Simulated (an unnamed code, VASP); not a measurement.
# AlAs in VASP and in the unnamed code

File INCAR:

```
PREC = Accurate
ENCUT = 400
EDIFF = 1E-8
ISMEAR = -1
SIGMA = 0.05
LREAL = F
LASPH = T
NELM = 120
ALGO = Normal
ISIF = 2
LWAVE = F
LCHARG = F
GGA = PS
LEFG = T
NBANDS = 11
GGA_COMPAT = F
```

Contents of KPOINTS:

```
regular mesh
0
Gamma
  10 10 10
```

File POSCAR:

```
AlAs
1.0
    0.0000000000      2.8859121326      2.8859121326
    2.8859121326      0.0000000000      2.8859121326
    2.8859121326      2.8859121326      0.0000000000
Al As
1 1
Direct
    0.0000000000      0.0000000000      0.0000000000
    0.7500000000      0.7500000000      0.7500000000
```

Input for the unnamed code:

```yaml
crystal:
  lattice:
    - [0.0, 2.8859121326, 2.8859121326]
    - [2.8859121326, 0.0, 2.8859121326]
    - [2.8859121326, 2.8859121326, 0.0]
  atoms:
    - { symbol: Al, position: [0.0, 0.0, 0.0] }
    - { symbol: As, position: [0.75, 0.75, 0.75] }
kpoints:
  mp_grid: { grid: [10, 10, 10] }
scf:
  occupations: { method: fermi_dirac, width: 0.05 }
hamiltonian:
  xc: pbesol
  pseudopotentials: { kind: all_electron, datasets: crystal }
output:
  forces: true
  stress: true
  eigenvalues: true
  efg: { contact_densities: true }
```

Change from the starting cell: volume scaled by 1.06, crystal datasets.

Alike in both runs: task electric field gradients; functional PBEsol; k mesh 10 × 10 × 10; occupations fermi-dirac, width 0.05 eV; no spin polarisation.

|  | VASP | unnamed code |
| --- | --- | --- |
| version | VASP 6.6.1 | unnamed code |
| potentials or method | VASP PAW PBE potentials, release 64 (Al, As), cutoff 400 eV | all-electron PAW with datasets made for the crystal, scalar-relativistic |

|  | VASP | unnamed code | unnamed code less VASP |
| --- | --- | --- | --- |
| pressure (GPa) | -3.1 | -3.3 | -0.21 |

VASP's potentials were made for PBE, not for PBEsol. The unnamed code ran all-electron here, and VASP with PAW potentials.

Cost of the runs:

|  | VASP | unnamed code |
| --- | --- | --- |
| wall time | not given | 5.9 s |
| run on | 1 core | 1 thread |
| processor | Intel Xeon 6975P-C (Granite Rapids) | Arm Neoverse V1 |
| launch command | `mpirun -np 1 vasp_std > vasp.out` | `dft run input.yaml --threads 1 --pin off --max-ram 3072MiB --backend cpu --events-out ev --progress --plain --runs-dir out` |

Each run was timed once on a shared host, so it is rough. A run may also have computed things that aren't shown. The unnamed code was a development build.
